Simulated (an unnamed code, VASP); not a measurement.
FePt in VASP and in the unnamed code

```
Pt Fe
1.0
     2.72350    0.00000    0.00000
     0.00000    2.72350    0.00000
     0.00000    0.00000    3.72000
Pt Fe
1 1
Direct
  0.50000 0.50000 0.50000
  0.00000 0.00000 0.00000
```

Alike in both runs: task relaxation of cell and atoms; functional LDA; k mesh 10 × 10 × 7; occupations fermi-dirac, width 0.05 eV; collinear spin.

```csv
,VASP,unnamed code
version,VASP 6.6.1,unnamed code
potentials or method,"VASP PAW LDA potentials, release 64 (Pt, Fe)",unnamed-code PAW
plane-wave cutoff (eV),600,420
valence electrons in the cell,18,34
```

VASP gave:

| Quantity | Value |
| --- | --- |
| gap on the k mesh at the Fermi level, each at its own relaxed structure (eV) | none |
| net moment per atom (μB) | 1.56 |
| size of the moment on the site where the two differ most (μB) | 2.71 |
| relaxed volume (Å³/atom) | 13.04 |
| relaxed length of the cell vector where the two differ most in proportion (Å) | 2.668 |

Task: Which values does the unnamed code return?

Result: gap on the k mesh at the Fermi level, each at its own relaxed structure (eV): none; net moment per atom (μB): 1.58; size of the moment on the site where the two differ most (μB): 2.78; relaxed volume (Å³/atom): 13.05; relaxed length of the cell vector where the two differ most in proportion (Å): 2.669.

LDA's correlation is that of Perdew and Zunger in VASP and of Perdew and Wang (1992) in the unnamed code. Site moments also hang on the region over which each program counts them. A gap of «none» marks a metal or a gap that the smearing closes. VASP's potentials hold 18 valence electrons a cell and the unnamed code's 34, so a difference there can come from the potentials and not from the codes.

Neither program's run includes spin-orbit coupling. Noted on the unnamed code's run: the plane-wave basis is chosen anew once the cell has moved, so the energies of steps on either side of that aren't comparable.

Cost of the runs:

- unnamed code: 30 s of wall time on 2 threads of an Intel Xeon Platinum 8259CL (Skylake/Cascade Lake), started by `dft run input.yaml --threads 2 --pin off --max-ram 5632MiB --backend cpu --events-out ev --progress --plain --runs-dir out`.

Each run was timed once on a shared host, so it is rough. The unnamed code's time covers its whole relaxation, of 7 steps. The unnamed code was a development build.
